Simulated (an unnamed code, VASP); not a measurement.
# Al2Au in VASP and in the unnamed code

```xyz
3
Lattice="0.0000 3.1866 3.1866 3.1866 0.0000 3.1866 3.1866 3.1866 0.0000" Properties=species:S:1:pos:R:3 pbc="T T T"
Al    1.5933    1.5933    1.5933
Al    4.7799    4.7799    4.7799
Au    0.0000    0.0000    0.0000
```

Alike in both runs: task relaxation of cell and atoms; functional PBEsol; k mesh 6 × 6 × 6; occupations gaussian, width 0.1 eV; no spin polarisation.

```csv
,VASP,unnamed code
version,VASP 6.6.1,unnamed code
potentials or method,"VASP PAW PBE potentials, release 64 (Al, Au), cutoff 500 eV","scalar-relativistic, plane waves, PAW"
valence electrons in the cell,17,25
```

The unnamed code gave:

```
gap on the k mesh at the Fermi level, each at its own relaxed structure (eV) : none
relaxed volume (Å³/atom)                                                     : 18.05
relaxed cell length with the largest relative difference (Å)                 : 4.246
```

Question: Which values does VASP return?

Answer: gap on the k mesh at the Fermi level, each at its own relaxed structure (eV): none; relaxed volume (Å³/atom): 18.03; relaxed cell length with the largest relative difference (Å): 4.245.

VASP's potentials were made for PBE, not for PBEsol. A gap of «none» marks a metal or a gap that the smearing closes. VASP's potentials hold 17 valence electrons a cell and the unnamed code's 25, so a difference there can come from the potentials and not from the codes.

Spin-orbit coupling is off throughout. Noted on VASP's run: the volume moved by over 15 %.

Time and hardware:

|  | VASP | unnamed code |
| --- | --- | --- |
| wall time | not given | 6.8 s |
| run on | 1 core | 1 thread |
| processor | Intel Xeon Platinum 8375C (Ice Lake) | Arm Neoverse V1 |
| launch command | `mpirun -np 1 vasp_std > vasp.out` | `dft run input.yaml --threads 1 --pin off --max-ram 2560MiB --backend cpu --events-out ev --progress --plain --runs-dir out` |

Each run was timed once on a shared host, so it is rough. The unnamed code's time covers its whole relaxation, of 5 steps. The unnamed code was a development build. These times show the scale of the cost.
